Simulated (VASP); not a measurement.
# HfTe (Fm-3m) in VASP: notebook, part 2 of 2

VASP 6.6.1.

## (4) Single point, PBEsol

This run uses another cell than the first one, of 23.89 Å³/atom.

File INCAR:

```
ALGO = Normal ; EDIFF = 1E-6
ENCUT = 500 ; GGA = PS
GGA_COMPAT = False ; ISIF = 2
ISMEAR = -1 ; LASPH = True
LCHARG = False ; LREAL = False
LWAVE = False ; NBANDS = 15
NELM = 120 ; PREC = Accurate
SIGMA = 0.15
```

File KPOINTS:

```
k-points
0
Gamma
  12 12 12
```

File POSCAR:

```
HfTe
1.0
    0.0000000000      2.8801688544      2.8801688544
    2.8801688544      0.0000000000      2.8801688544
    2.8801688544      2.8801688544      0.0000000000
Hf Te
1 1
Direct
    0.0000000000      0.0000000000      0.0000000000
    0.5000000000      0.5000000000      0.5000000000
```

Potentials or basis: VASP PAW PBE potentials, release 64 (Hf_pv, Te).

The run is started by

```
$ cat potpaw_PBE.64/Hf_pv/POTCAR potpaw_PBE.64/Te/POTCAR > POTCAR
$ mpirun -np 1 vasp_std > vasp.out
```

OUTCAR:

```text
EDIFF = 1E-6
   ENCUT = 500
   GGA = PS
   ISIF = 2
   ISMEAR = -1
   LASPH = True
   LREAL = False
   NELM = 120
   PREC = Accurate

 ion  position               nearest neighbor table
   1  0.000  0.000  0.000-   2 2.88   2 2.88   2 2.88   2 2.88   2 2.88   2 2.88
   2  0.500  0.500  0.500-   1 2.88   1 2.88   1 2.88   1 2.88   1 2.88   1 2.88

  LATTYP: Found a face centered cubic cell.
 ALAT       =     5.7603377088

  Lattice vectors:

 A1 = (   0.0000000000,   2.8801688544,   2.8801688544)
 A2 = (   2.8801688544,   0.0000000000,   2.8801688544)
 A3 = (   2.8801688544,   2.8801688544,   0.0000000000)

Analysis of symmetry for initial positions (statically):
=====================================================================
 Subroutine PRICEL returns:
 Original cell was already a primitive cell.

 Routine SETGRP: Setting up the symmetry group for a
 face centered cubic supercell.

 Subroutine GETGRP returns: Found 48 space group operations
 (whereof 48 operations were pure point group operations)
 out of a pool of 48 trial point group operations.

The static configuration has the point symmetry O_h .

Analysis of symmetry for dynamics (positions and initial velocities):
=====================================================================
 Subroutine PRICEL returns:
 Original cell was already a primitive cell.

 Routine SETGRP: Setting up the symmetry group for a
 face centered cubic supercell.

 Subroutine GETGRP returns: Found 48 space group operations
 (whereof 48 operations were pure point group operations)
 out of a pool of 48 trial point group operations.

The dynamic configuration has the point symmetry O_h .

 Subroutine INISYM returns: Found 48 space group operations
 (whereof 48 operations are pure point group operations),
 and found     1 'primitive' translations

----------------------------------------------------------------------------------------

                                     Primitive cell

  volume of cell :      47.7841

[... 118 lines left out ...]
   LRPA    =     F    only Hartree local field effects (RPA)
 non-spin polarized calculation
  energy-cutoff  :      500.00
  volume of cell :       47.78
 maximum number of plane-waves:      1243
 NGX is ok and might be reduce to    30

 number of electron      16.0000002 magnetization

 Free energy of the ion-electron system (eV)
  ---------------------------------------------------
  ext. energy  EPLUGINS =         0.00000000
  ---------------------------------------------------
  free energy    TOTEN  =       -14.55198297 eV

  energy without entropy =      -14.41523999  energy(sigma->0) =      -14.48361148

 E-fermi :   8.2881     XC(G=0): -10.9185

 val. band max:        8.2814223408   @ k =   0.2500   0.2500   0.0000
 cond. band min:       8.3215358380   @ k =  -0.0833   0.0833   0.0000
 fundamental gap:      0.0401134973
 Fermi energy:         8.2880947152

 k-point     1 :       0.0000    0.0000    0.0000
  band No.  band energies     occupation
      1     -23.6479      2.00000
      2     -23.6479      2.00000
      3     -23.6479      2.00000
      4      -6.0749      2.00000
      5       6.2114      2.00000
      6       6.2114      2.00000
      7       6.2114      2.00000
      8       7.2158      1.99843
      9       7.2158      1.99843
     10       7.2158      1.99843
     11       7.8352      1.90687
     12       7.8352      1.90687
     13       9.9324      0.00003
     14      13.7937      0.00000
[... 401 lines left out ...]
      2     -23.6659      2.00000
      3     -23.6543      2.00000
      4      -4.3882      2.00000
      5       0.9534      2.00000
      6       3.2457      2.00000
      7       3.5861      2.00000
      8       8.6932      0.12587
      9       9.0609      0.01151
     10       9.2209      0.00397
     11      11.0829      0.00000
     12      11.5090      0.00000
     13      12.2315      0.00000
     14      14.8597      0.00000
     15      15.2531      0.00000

 [... further k-points ...]

------------------------ aborting loop because EDIFF is reached ----------------------------------------

  FORCE on cell =-STRESS in cart. coord.  units (eV):
  Direction    XX          YY          ZZ          XY          YZ          ZX
  --------------------------------------------------------------------------------------
  -------------------------------------------------------------------------------------
  Total       -0.0559181     -0.0559181     -0.0559181      0.0000000     -0.0000000     -0.0000000
  in kB       -1.8749028     -1.8749028     -1.8749028      0.0000000     -0.0000000     -0.0000000
  external PRESSURE =      -1.8749028 kB  Pullay stress =       0.0000000 kB

 VOLUME and BASIS-vectors are now :
 -----------------------------------------------------------------------------
  energy-cutoff  :      500.00
  volume of cell :       47.78
      direct lattice vectors                 reciprocal lattice vectors
     0.000000000  2.880168854  2.880168854    -0.173600933  0.173600933  0.173600933
     2.880168854  0.000000000  2.880168854     0.173600933 -0.173600933  0.173600933
     2.880168854  2.880168854  0.000000000     0.173600933  0.173600933 -0.173600933

 POSITION                                       TOTAL-FORCE (eV/Angst)
 -----------------------------------------------------------------------------------
      0.00000      0.00000      0.00000        -0.000000     -0.000000      0.000000
      2.88017      2.88017      2.88017         0.000000      0.000000     -0.000000
 -----------------------------------------------------------------------------------
    total drift:                               -0.000000      0.000000      0.000000

  FREE ENERGIE OF THE ION-ELECTRON SYSTEM (eV)
  ---------------------------------------------------
  free  energy   TOTEN  =       -14.5519829651 eV

  energy  without entropy=      -14.4152399908  energy(sigma->0) =      -14.48361148
```

stdout:

```text
POSCAR found type information on POSCAR HfTe
 POSCAR found :  2 types and       2 ions
 scaLAPACK will be used
 -----------------------------------------------------------------------------
|                                                                             |
|                                                                             |
|     You enforced a specific xc type in the INCAR file but a different       |
|     I HOPE YOU KNOW WHAT YOU ARE DOING!                                     |
|                                                                             |
 -----------------------------------------------------------------------------

 LDA part: xc-table for (Slater+PW92), standard interpolation
 POSCAR, INCAR and KPOINTS ok, starting setup
 FFT: planning ... GRIDC
 FFT: planning ... GRID_SOFT
 FFT: planning ... GRID
 WAVECAR not read
 entering main loop
```

It took 42 s on 1 thread of Intel Xeon 8481C, shared host; peak memory 0.2 GiB.

Results:

| Property | Result |
| --- | --- |
| Free energy | -14.5520 eV |
| Pressure | -0.2 GPa |
| Band gap on the k mesh | zero (bands 8 and 9 overlap by 2.14 eV) |

Levels at points of the mesh, in eV from the Fermi level:
| k point | band 6 | band 7 | band 8 | band 9 | band 10 | band 11 |
| --- | --- | --- | --- | --- | --- | --- |
| (0.00, 0.00, 0.00) | -2.08 | -2.08 | -1.07 | -1.07 | -1.07 | -0.45 |
| (0.50, 0.00, 0.00) | -4.78 | -4.78 | 1.07 | 1.07 | 1.08 | 1.57 |
| (0.50, 0.50, 0.00) | -3.71 | -3.71 | -2.83 | -0.22 | 0.53 | 1.92 |

Caveat: the PAW data sets were made with another functional, which shifts forces and pressure a little; spin-orbit coupling is left out, which moves the levels of the heavy elements.

The gap in the log of VASP goes by the Fermi energy; the results here count the filled bands.